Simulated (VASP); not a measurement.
# Ir (Fm-3m) in VASP: further runs, part 2 of 2

VASP 6.6.1.

## (3) Single point, PBE

This run uses another cell than the first one, of 14.48 Å³/atom, 1.081 times its volume.

INCAR reads:

```
ALGO = Normal
EDIFF = 1E-6
ENCUT = 500
GGA = PE
GGA_COMPAT = F
ISIF = 2
ISMEAR = 0
LASPH = T
LCHARG = F
LREAL = F
LWAVE = F
NBANDS = 10
NELM = 120
PREC = Accurate
SIGMA = 0.1
```

KPOINTS reads:

```
k-points
0
Gamma
  10 10 10
```

POSCAR reads:

```
Ir
1.0
    0.0000000000      1.9346090606      1.9346090606
    1.9346090606      0.0000000000      1.9346090606
    1.9346090606      1.9346090606      0.0000000000
Ir
1
Direct
    0.0000000000      0.0000000000      0.0000000000
```

Potentials or basis: VASP PAW PBE potentials, release 64 (Ir).

Launch:

```
$ cat potpaw_PBE.64/Ir/POTCAR > POTCAR
$ mpirun -np 1 vasp_std > vasp.out
```

OUTCAR:

```text
EDIFF = 1E-6
   ENCUT = 500
   GGA = PE
   ISIF = 2
   ISMEAR = 0
   LASPH = T
   LREAL = F
   NELM = 120
   PREC = Accurate

 ion  position               nearest neighbor table
   1  0.000  0.000  0.000-

  LATTYP: Found a face centered cubic cell.
 ALAT       =     3.8692181212

  Lattice vectors:

 A1 = (   0.0000000000,   1.9346090606,   1.9346090606)
 A2 = (   1.9346090606,   0.0000000000,   1.9346090606)
 A3 = (   1.9346090606,   1.9346090606,   0.0000000000)

Analysis of symmetry for initial positions (statically):
=====================================================================
 Subroutine PRICEL returns:
 Original cell was already a primitive cell.

 Routine SETGRP: Setting up the symmetry group for a
 face centered cubic supercell.

 Subroutine GETGRP returns: Found 48 space group operations
 (whereof 48 operations were pure point group operations)
 out of a pool of 48 trial point group operations.

The static configuration has the point symmetry O_h .

Analysis of symmetry for dynamics (positions and initial velocities):
=====================================================================
 Subroutine PRICEL returns:
 Original cell was already a primitive cell.

[... 163 lines left out ...]
      2       6.2534      2.00000
      3       6.2534      2.00000
      4       6.2534      2.00000
      5       8.8483      2.00000
      6       8.8483      2.00000
      7      24.3696      0.00000
      8      29.8261      0.00000
      9      29.8261      0.00000
     10      29.8261      0.00000
[... 287 lines left out ...]
 k-point    24 :       0.4000    0.3000    0.0000
  band No.  band energies     occupation
      1       2.9230      2.00000
      2       3.6541      2.00000
      3       7.4367      2.00000
      4       9.1794      2.00000
      5      10.7408      0.00000
      6      10.8003      0.00000
      7      22.6453      0.00000
      8      24.9018      0.00000
      9      25.7668      0.00000
     10      30.7052      0.00000

 [... further k-points ...]

------------------------ aborting loop because EDIFF is reached ----------------------------------------

  FORCE on cell =-STRESS in cart. coord.  units (eV):
  Direction    XX          YY          ZZ          XY          YZ          ZX
  --------------------------------------------------------------------------------------
  -------------------------------------------------------------------------------------
  Total        0.0792057      0.0792057      0.0792057      0.0000000      0.0000000      0.0000000
  in kB        8.7630929      8.7630929      8.7630929      0.0000000      0.0000000      0.0000000
  external PRESSURE =       8.7630929 kB  Pullay stress =       0.0000000 kB

 VOLUME and BASIS-vectors are now :
 -----------------------------------------------------------------------------
  energy-cutoff  :      500.00
  volume of cell :       14.48
      direct lattice vectors                 reciprocal lattice vectors
     0.000000000  1.934609061  1.934609061    -0.258450149  0.258450149  0.258450149
     1.934609061  0.000000000  1.934609061     0.258450149 -0.258450149  0.258450149
     1.934609061  1.934609061  0.000000000     0.258450149  0.258450149 -0.258450149

 POSITION                                       TOTAL-FORCE (eV/Angst)
 -----------------------------------------------------------------------------------
      0.00000      0.00000      0.00000        -0.000000      0.000000     -0.000000
 -----------------------------------------------------------------------------------
    total drift:                                0.000000      0.000000     -0.000000

  FREE ENERGIE OF THE ION-ELECTRON SYSTEM (eV)
  ---------------------------------------------------
  free  energy   TOTEN  =        -8.8569388943 eV

  energy  without entropy=       -8.8511111150  energy(sigma->0) =       -8.85402500
```

OSZICAR:

```text
N       E                     dE             d eps       ncg     rms          rms(c)
DAV:   1     0.477126680228E+02    0.47713E+02   -0.43086E+03   940   0.793E+02
DAV:   2    -0.849486419427E+01   -0.56208E+02   -0.53159E+02   976   0.194E+02
DAV:   3    -0.941231719740E+01   -0.91745E+00   -0.91237E+00  1126   0.301E+01
DAV:   4    -0.941975722367E+01   -0.74400E-02   -0.74378E-02  1048   0.248E+00
DAV:   5    -0.941989855642E+01   -0.14133E-03   -0.14133E-03  1074   0.332E-01    0.143E+01
DAV:   6    -0.894754381612E+01    0.47235E+00   -0.84446E-01  1034   0.112E+01    0.578E+00
DAV:   7    -0.886286617351E+01    0.84678E-01   -0.26898E-01  1126   0.583E+00    0.144E+00
DAV:   8    -0.886020283113E+01    0.26633E-02   -0.20536E-03  1022   0.468E-01    0.104E+00
DAV:   9    -0.885693239061E+01    0.32704E-02   -0.20676E-03  1062   0.628E-01    0.136E-02
DAV:  10    -0.885693812905E+01   -0.57384E-05   -0.11219E-05  1300   0.307E-02    0.294E-02
DAV:  11    -0.885693889435E+01   -0.76530E-06   -0.99890E-07   680   0.125E-02
   1 F= -.88569389E+01 E0= -.88540250E+01  d E =-.582778E-02
```

Wall time 3.8 s (1 thread of Intel Xeon 6975P-C (Granite Rapids), shared host); peak memory 0.13 GiB.

Results:

```
Free energy : -8.8569 eV
Pressure    : 0.9 GPa
```

Levels at points of the mesh, in eV from the Fermi level:
```tsv
k point	band 2	band 3	band 4	band 5	band 6	band 7
(0.00, 0.00, 0.00)	-3.82	-3.82	-3.82	-1.22	-1.22	14.30
(0.50, 0.00, 0.00)	-3.92	-3.92	-0.77	0.79	0.79	6.96
(0.50, 0.50, 0.00)	-7.16	0.76	1.34	1.34	1.63	10.13
```

Caveat: spin-orbit coupling is left out, which moves the levels of the heavy elements.

## (4) Single point, PBE

This run uses another cell than the first one, of 14.50 Å³/atom, 1.082 times its volume.

INCAR reads:

```
SYSTEM = Ir
PREC = Accurate ; ENCUT = 520
EDIFF = 1E-6 ; ISMEAR = 0
SIGMA = 0.1 ; LREAL = .FALSE.
LASPH = .TRUE. ; NELM = 60
ALGO = Normal ; ISIF = 2
LWAVE = .FALSE. ; LCHARG = .FALSE.
GGA = PE ; NBANDS = 10
```

KPOINTS reads:

```
regular mesh
0
G
  18 18 18
  0 0 0
```

POSCAR reads:

```
Ir
1.0
    0.0000000000      1.9352955036      1.9352955036
    1.9352955036      0.0000000000      1.9352955036
    1.9352955036      1.9352955036      0.0000000000
Ir
1
Direct
    0.0000000000      0.0000000000      0.0000000000
```

Potentials or basis: VASP PAW PBE potentials, release 64 (Ir).

Launch:

```
$ cat potpaw_PBE.64/Ir/POTCAR > POTCAR
$ mpirun -np 1 vasp_std > vasp.out
```

OUTCAR:

```text
SYSTEM = Ir
   PREC = Accurate
   ENCUT = 520
   EDIFF = 1E-6
   ISMEAR = 0
   LREAL = .FALSE.
   LASPH = .TRUE.
   NELM = 60
   ISIF = 2
   GGA = PE

 ion  position               nearest neighbor table
   1  0.000  0.000  0.000-

  LATTYP: Found a face centered cubic cell.
 ALAT       =     3.8705910072

  Lattice vectors:

 A1 = (   0.0000000000,   1.9352955036,   1.9352955036)
 A2 = (   1.9352955036,   0.0000000000,   1.9352955036)
 A3 = (   1.9352955036,   1.9352955036,   0.0000000000)

Analysis of symmetry for initial positions (statically):
=====================================================================
 Subroutine PRICEL returns:
 Original cell was already a primitive cell.

 Routine SETGRP: Setting up the symmetry group for a
 face centered cubic supercell.

 Subroutine GETGRP returns: Found 48 space group operations
 (whereof 48 operations were pure point group operations)
 out of a pool of 48 trial point group operations.

The static configuration has the point symmetry O_h .

Analysis of symmetry for dynamics (positions and initial velocities):
=====================================================================
 Subroutine PRICEL returns:
 Original cell was already a primitive cell.

 Routine SETGRP: Setting up the symmetry group for a
 face centered cubic supercell.

 Subroutine GETGRP returns: Found 48 space group operations
 (whereof 48 operations were pure point group operations)
 out of a pool of 48 trial point group operations.

The dynamic configuration has the point symmetry O_h .

 Subroutine INISYM returns: Found 48 space group operations
 (whereof 48 operations are pure point group operations),
 and found     1 'primitive' translations

----------------------------------------------------------------------------------------

                                     Primitive cell

  volume of cell :      14.4968

  direct lattice vectors                    reciprocal lattice vectors
     0.000000000  1.935295504  1.935295504    -0.258358478  0.258358478  0.258358478
     1.935295504  0.000000000  1.935295504     0.258358478 -0.258358478  0.258358478
     1.935295504  1.935295504  0.000000000     0.258358478  0.258358478 -0.258358478

  length of vectors
     2.736921148  2.736921148  2.736921148     0.447490010  0.447490010  0.447490010

  position of ions in fractional coordinates (direct lattice)
     0.000000000  0.000000000  0.000000000

  ion indices of the primitive-cell ions
   primitive index   ion index
                 1           1

----------------------------------------------------------------------------------------

 KPOINTS: regular mesh

Automatic generation of k-mesh.
 Grid dimensions read from file:
 generate k-points for:   18   18   18

 Generating k-lattice:

  Cartesian coordinates                     Fractional coordinates (reciprocal lattice)
    -0.014353249  0.014353249  0.014353249     0.055555556  0.000000000  0.000000000
     0.014353249 -0.014353249  0.014353249     0.000000000  0.055555556  0.000000000
     0.014353249  0.014353249 -0.014353249     0.000000000  0.000000000  0.055555556

  Length of vectors
     0.024860556  0.024860556  0.024860556

  Shift w.r.t. Gamma in fractional coordinates (k-lattice)
     0.000000000  0.000000000  0.000000000

 Subroutine IBZKPT returns following result:
 ===========================================

 Found    195 irreducible k-points:

 Following reciprocal coordinates:
            Coordinates               Weight
  0.000000  0.000000  0.000000      1.000000
  0.055556  0.000000  0.000000      8.000000
  0.111111  0.000000  0.000000      8.000000
  0.166667  0.000000  0.000000      8.000000
  0.222222  0.000000  0.000000      8.000000
  0.277778  0.000000  0.000000      8.000000
[... 16 lines left out ...]
 -0.277778  0.055556  0.000000     24.000000
 -0.222222  0.055556  0.000000     24.000000
 [... further k-points ...]
   k-points           NKPTS =    195   k-points in BZ     NKDIM =    195   number of bands    NBANDS=     10
   number of dos      NEDOS =    301   number of ions     NIONS =      1
   total plane-waves  NPLWV =   8000
   dimension x,y,z NGX =    20 NGY =   20 NGZ =   20
   dimension x,y,z NGXF=    40 NGYF=   40 NGZF=   40
   ions per type =               1
   NGX,Y,Z   is equivalent  to a cutoff of  12.15, 12.15, 12.15 a.u.
   NGXF,Y,Z  is equivalent  to a cutoff of  24.30, 24.30, 24.30 a.u.
 SYSTEM =  Ir
   PREC   = accura    normal or accurate (medium, high low for compatibility)
   ISTART =      0    job   : 0-new  1-cont  2-samecut
   ICHARG =      2    charge: 1-file 2-atom 10-const
   ISPIN  =      1    spin polarized calculation?
   LNONCOLLINEAR =      F non collinear calculations
   LSORBIT =      F    spin-orbit coupling
   LASPH  =      T    aspherical Exc in radial PAW
   ENCUT  =  520.0 eV  38.22 Ry    6.18 a.u.   5.09  5.09  5.09*2*pi/ulx,y,z
   NELM   =     60;   NELMIN=  2; NELMDL= -5     # of ELM steps
   EDIFF  = 0.1E-05   stopping-criterion for ELM
   LREAL  =      F    real-space projection
[... 7 lines left out ...]
   TEBEG  =    0.0;   TEEND  =   0.0 temperature during run
   PSTRESS=    0.0 pullay stress
   NELECT =       9.0000    total number of electrons
   NUPDOWN=      -1.0000    fix difference up-down
   EMIN   =  10.00;   EMAX   =-10.00  energy-range for DOS
   EFERMI =   0.00;   METHOD = LEGACY
   ISMEAR =     0;   SIGMA  =   0.10  broadening in eV -4-tet -1-fermi 0-gaus
   EFERMI_NEDOS =   21; number of points for ismear=-14 and -15
   IALGO  =     38    algorithm
   IMIX   =      4    mixing-type and parameters
     AMIX     =   0.40;   BMIX     =  1.00
     AMIX_MAG =   1.60;   BMIX_MAG =  1.00
  volume/ion in A,a.u.               =      14.50        97.83
  Fermi-wavevector in a.u.,A,eV,Ry     =   1.396578  2.639149 26.537195  1.950429
  Thomas-Fermi vector in A             =   2.519918
   LORBIT       =      0    0 simple, 1 ext, 2 COOP (PROOUT), +10 PAW based schemes
   GGA     = PE    functional components
   LHFCALC =     F    Hartree Fock is set to
   AEXX    =    0.0000 exact exchange contribution
   IVDW    =     0    specifies the selected vdW correction
   LEPSILON=     F    determine dielectric tensor
   LRPA    =     F    only Hartree local field effects (RPA)
 non-spin polarized calculation
 Gauss-broadening in eV      SIGMA  =   0.10
  energy-cutoff  :      520.00
  volume of cell :       14.50
 maximum number of plane-waves:       397
   NGX = 11   NGY = 11   NGZ = 11

 number of electron       9.0000000 magnetization

 Free energy of the ion-electron system (eV)
  ---------------------------------------------------
  ext. energy  EPLUGINS =         0.00000000
  ---------------------------------------------------
  free energy    TOTEN  =        -8.85375969 eV

  energy without entropy =       -8.84839821  energy(sigma->0) =       -8.85107895

 E-fermi :  10.0179     XC(G=0): -13.8430

 val. band max:       10.0151273106   @ k =   0.5000   0.2222   0.1111
 cond. band min:      10.0223035531   @ k =   0.3333   0.1111   0.0556
 fundamental gap:      0.0071762425
 Fermi energy:        10.0178592878

 k-point     1 :       0.0000    0.0000    0.0000
  band No.  band energies     occupation
      1      -0.8708      2.00000
      2       6.2439      2.00000
      3       6.2439      2.00000
      4       6.2439      2.00000
      5       8.8297      2.00000
      6       8.8297      2.00000
      7      24.3586      0.00000
      8      29.7999      0.00000
      9      29.7999      0.00000
     10      29.7999      0.00000

 k-point     2 :       0.0556    0.0000    0.0000
  band No.  band energies     occupation
      1      -0.7367      2.00000
      2       6.1730      2.00000
      3       6.3019      2.00000
      4       6.3019      2.00000
      5       8.7927      2.00000
      6       8.7927      2.00000
      7      24.5881      0.00000
      8      29.0618      0.00000
      9      30.0179      0.00000
     10      30.0179      0.00000
[... 274 lines left out ...]
 k-point    24 :      -0.2222    0.0556    0.0000
  band No.  band energies     occupation
      1       1.3014      2.00000
      2       5.5991      2.00000
      3       6.6853      2.00000
      4       6.7744      2.00000
      5       8.5588      2.00000
      6       9.3831      2.00000
      7      24.0421      0.00000
      8      26.8161      0.00000
      9      31.7742      0.00000
     10      33.0122      0.00000

 [... further k-points ...]

------------------------ aborting loop because EDIFF is reached ----------------------------------------

  FORCE on cell =-STRESS in cart. coord.  units (eV):
  Direction    XX          YY          ZZ          XY          YZ          ZX
  --------------------------------------------------------------------------------------
  -------------------------------------------------------------------------------------
  Total        0.0450334      0.0450334      0.0450334      0.0000000      0.0000000      0.0000000
  in kB        4.9770679      4.9770679      4.9770679      0.0000000      0.0000000      0.0000000
  external PRESSURE =       4.9770679 kB  Pullay stress =       0.0000000 kB

 VOLUME and BASIS-vectors are now :
 -----------------------------------------------------------------------------
  energy-cutoff  :      520.00
  volume of cell :       14.50
      direct lattice vectors                 reciprocal lattice vectors
     0.000000000  1.935295504  1.935295504    -0.258358478  0.258358478  0.258358478
     1.935295504  0.000000000  1.935295504     0.258358478 -0.258358478  0.258358478
     1.935295504  1.935295504  0.000000000     0.258358478  0.258358478 -0.258358478

 POSITION                                       TOTAL-FORCE (eV/Angst)
 -----------------------------------------------------------------------------------
      0.00000      0.00000      0.00000         0.000000     -0.000000      0.000000
 -----------------------------------------------------------------------------------
    total drift:                                0.000000      0.000000      0.000000

  FREE ENERGIE OF THE ION-ELECTRON SYSTEM (eV)
  ---------------------------------------------------
  free  energy   TOTEN  =        -8.8537596879 eV

  energy  without entropy=       -8.8483982133  energy(sigma->0) =       -8.85107895
```

Wall time 16 s (1 thread of Intel Xeon Platinum 8259CL at 2.50GHz (Skylake/Cascade Lake), shared host); peak memory 0.15 GiB.

What came out:

```
Free energy : -8.8538 eV
Pressure    : 0.5 GPa
```

Caveat: spin-orbit coupling is left out, which moves the levels of the heavy elements.

## (5) Relaxation of cell and atoms, PBE

This run uses another cell than the first one, of 14.48 Å³/atom, 1.081 times its volume.

INCAR reads:

```
SYSTEM = Ir
PREC = Accurate ; ENCUT = 600
EDIFF = 1E-7 ; ISMEAR = 0
SIGMA = 0.1 ; LREAL = .False.
LASPH = .True. ; NELM = 80
ALGO = Normal ; ISIF = 3
LWAVE = .False. ; LCHARG = .False.
GGA = PE ; IBRION = 2
NSW = 80 ; EDIFFG = -0.01
```

KPOINTS reads:

```
regular mesh
0
Gamma
  18 18 18
  0 0 0
```

POSCAR reads:

```
Ir
1.0
    0.0000000000      1.9346090606      1.9346090606
    1.9346090606      0.0000000000      1.9346090606
    1.9346090606      1.9346090606      0.0000000000
Ir
1
Direct
    0.0000000000      0.0000000000      0.0000000000
```

Launch:

```
$ cat potpaw_PBE.64/Ir/POTCAR > POTCAR
$ mpirun -np 1 vasp_std > vasp.out
```

Wall time 38 s (1 thread of Intel Xeon Platinum 8259CL at 2.50GHz (Skylake/Cascade Lake), shared host); peak memory 0.17 GiB.

The run converged. Its results:

```yaml
Free_energy: -8.8540 eV
Relaxed_volume: 14.52 Å³/atom
Relaxed_cell: a = 2.738 Å, b = 2.738 Å, c = 2.738 Å, α = 60.00°, β = 60.00°, γ = 60.00°
Space_group_after_relaxing_to_0.05_Å: Fm-3m (No. 225)
Energy_gained_by_relaxing: 0.1 meV/atom
Ionic_steps: 3
Pressure_after_relaxing: 0.0 GPa
```

The path:
| step | energy change (eV) | largest force (eV/Å) | pressure (GPa) | volume (Å³) |
| --- | --- | --- | --- | --- |
| 1 | 0.0000 | 0.0000 | 0.97 | 14.48 |
| 2 | 0.0014 | 0.0000 | -3.36 | 14.66 |
| 3 | -0.0001 | 0.0000 | 0.01 | 14.52 |

Final structure:
```yaml
crystal:
  lattice:
    - [0.00000, 1.93635, 1.93635]
    - [1.93635, 0.00000, 1.93635]
    - [1.93635, 1.93635, 0.00000]
  atoms:
    - { symbol: Ir, position: [0.00000, 0.00000, 0.00000] }
```

Levels at points of the mesh, in eV from the Fermi level:
```csv
k point,band 1,band 2,band 3,band 4,band 5,band 6,band 7,band 8
"(0.00, 0.00, 0.00)",-10.87,-3.76,-3.76,-3.76,-1.19,-1.19,14.34,19.78
"(0.50, 0.00, 0.00)",-7.86,-3.86,-3.86,-0.72,0.82,0.82,6.97,13.88
"(0.50, 0.50, 0.00)",-7.65,-7.09,0.79,1.37,1.37,1.67,10.13,11.56
```

Caveat: spin-orbit coupling is left out, which moves the levels of the heavy elements.

## (6) The runs side by side

| task | cell | k mesh | cutoff (eV) | gap on the mesh (eV) | pressure (GPa) |
| --- | --- | --- | --- | --- | --- |
| single point | a = 2.666 Å, angles 60.0°, 1 atom | 8 × 8 × 8 | 500 | none | 35.9 |
| single point | a = 2.736 Å, angles 60.0°, 1 atom | 10 × 10 × 10 | 500 | none | 0.9 |
| single point | a = 2.737 Å, angles 60.0°, 1 atom | 18 × 18 × 18 | 520 | none | 0.5 |
| relaxation of cell and atoms | relaxed from a = 2.736 Å, angles 60.0°, 1 atom | 18 × 18 × 18 | 600 | none | 0.0 |

Alike in all rows: level PBE; potentials or basis VASP PAW PBE potentials, release 64 (Ir); no spin polarisation; smearing gaussian 0.1 eV.

Caveats: some runs use coarse meshes; spin-orbit coupling is left out, which moves the levels of the heavy elements.

Total energies depend on the potentials used, so only differences within one code and one set of settings carry meaning.
